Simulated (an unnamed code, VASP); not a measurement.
**Two plane-wave programs on TaN**

File POSCAR:

```
TaN
1.0
    2.8780239874      0.0000000000      0.0000000000
   -1.4390119937      2.4924418858      0.0000000000
    0.0000000000      0.0000000000      2.8241467514
Ta N
1 1
Direct
    0.0000000000      0.0000000000      0.5000000000
    0.6666666667      0.3333333333      0.0000000000
```

File INCAR.step1:

```
SYSTEM = TaN
ALGO = Normal
EDIFF = 1E-5
ENCUT = 520
GGA = PE
ISIF = 2
ISMEAR = -1
LASPH = .TRUE.
LREAL = .FALSE.
LWAVE = .TRUE.
NBANDS = 15
NELM = 100
PREC = Accurate
SIGMA = 0.05
```

File INCAR.step2:

```
SYSTEM = TaN
AEXX = 0.25
ALGO = Normal
EDIFF = 1E-6
ENCUT = 520
GGA = PE
ISIF = 2
ISMEAR = -1
ISTART = 1
LASPH = .TRUE.
LCHARG = .TRUE.
LELF = .TRUE.
LHFCALC = .TRUE.
LREAL = .FALSE.
LVHAR = .TRUE.
LWAVE = .FALSE.
NBANDS = 15
NELM = 100
PREC = Accurate
PRECFOCK = Normal
SIGMA = 0.05
```

Contents of KPOINTS:

```
k-points
0
G
  6 6 4
  0 0 0
```

The input input.yaml:

```yaml
crystal:
  lattice:
    - [2.8780239874, 0.0, 0.0]
    - [-1.4390119937, 2.4924418858, 0.0]
    - [0.0, 0.0, 2.8241467514]
  atoms:
    - { symbol: Ta, position: [0.0, 0.0, 0.5] }
    - { symbol: "N", position: [0.6666666667, 0.3333333333, 0.0] }
hamiltonian:
  xc: pbe0
  pseudopotentials: { kind: paw }
kpoints:
  mp_grid: { grid: [6, 6, 4] }
scf:
  occupations: { method: fermi_dirac, width: 0.05 }
output:
  forces: true
  stress: true
  eigenvalues: true
  write_density: true
  write_potential: true
  elf: true
  volumetric_format: npy
```

Alike in both runs: task single point; functional PBE0; k mesh 6 × 6 × 4; occupations fermi-dirac, width 0.05 eV; no spin polarisation.

|  | VASP | unnamed code |
| --- | --- | --- |
| version | VASP 6.6.1 | unnamed code |
| potentials or method | VASP PAW PBE potentials, release 64 (Ta_pv, N) | unnamed-code PAW |
| plane-wave cutoff (eV) | 520 | 420 |
| valence electrons in the cell | 16 | 18 |

The unnamed code gave:

- gap on the k mesh at the Fermi level (eV): none
- pressure (GPa): 22.5
- traceless stress, the component that is largest in VASP (GPa): 4.73

Task: Which values does VASP return?

Result: gap on the k mesh at the Fermi level (eV): none; pressure (GPa): 21.7; traceless stress, the component that is largest in VASP (GPa): 5.23.

A gap of «none» marks a metal or a gap that the smearing closes. The functional is the same, so the differences come from potentials, cutoffs and numerics. VASP's potentials hold 16 valence electrons a cell and the unnamed code's 18, so a difference there can come from the potentials and not from the codes.

The k mesh is coarse, so the values compare programs but aren't converged. Neither program's run includes spin-orbit coupling.

Time and hardware:

- unnamed code: 9.3 s of wall time on 2 threads of an Intel Xeon Platinum 8488C (Sapphire Rapids), started by `dft run input.yaml --threads 2 --pin off --max-ram 5632MiB --backend cpu --events-out ev --progress --plain --runs-dir out`.

Each time is that of a single run on a shared host, so it is rough. A run may also have computed things that aren't shown. The unnamed code was a development build. These times show the scale of the cost.
